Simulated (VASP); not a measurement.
Crystal: GaBiSe3.

```
Ga Bi Se
1.0
     5.12976    0.00000    0.00000
     0.00000    5.12976    0.00000
     0.00000    0.00000    5.12976
Ga Bi Se
1 1 3
Direct
  0.50000 0.50000 0.50000
  0.00000 0.00000 0.00000
  0.50000 0.50000 0.00000
  0.00000 0.50000 0.50000
  0.50000 0.00000 0.50000
```

The cell was generated, and may not be a known phase.

```yaml
Program: VASP 6.6.1
Task: relaxation of cell and atoms
Functional: PBE
Potentials_or_basis: VASP PAW PBE potentials, release 64 (Ga_d, Bi_d, Se)
Cutoff: 500 eV
k_mesh: 3 × 3 × 3
Occupations: gaussian, width 0.15 eV
Spin: no spin polarisation
```

At the start: pressure -3.2 GPa; volume 27.00 Å³/atom.

Q: How do energy, volume and symmetry change on relaxing?

A: Over 3 steps the energy falls by 18.9 meV/atom and the volume is 25.22 Å³/atom (-6.6 %); space group Pm-3m (No. 221, to 0.1 Å) before and after.

The path:
| step | energy change (eV) | largest force (eV/Å) | pressure (GPa) | volume (Å³) |
| --- | --- | --- | --- | --- |
| 1 | 0.0000 | 0.0000 | -3.19 | 134.99 |
| 2 | -0.0920 | 0.0000 | 0.60 | 124.76 |
| 3 | -0.0945 | 0.0000 | 0.01 | 126.08 |

Final structure:
```yaml
crystal:
  lattice:
    - [5.01433, 0.00000, 0.00000]
    - [0.00000, 5.01433, 0.00000]
    - [0.00000, 0.00000, 5.01433]
  atoms:
    - { symbol: Ga, position: [0.50000, 0.50000, 0.50000] }
    - { symbol: Bi, position: [0.00000, 0.00000, 0.00000] }
    - { symbol: Se, position: [0.50000, 0.50000, 0.00000] }
    - { symbol: Se, position: [0.00000, 0.50000, 0.50000] }
    - { symbol: Se, position: [0.50000, 0.00000, 0.50000] }
```

Caveat: the k points lie up to 0.42 Å⁻¹ apart in the final cell, too coarse for converged energies and pressures of a metal.

Run time: the PBE cell relaxation behind this (5 atoms in its input) took 1.8 min (wall time) on one MPI rank of Intel Xeon 8481C. Command: `mpirun -np 1 vasp_std > vasp.out`. The host was shared with other jobs, which can slow a run.
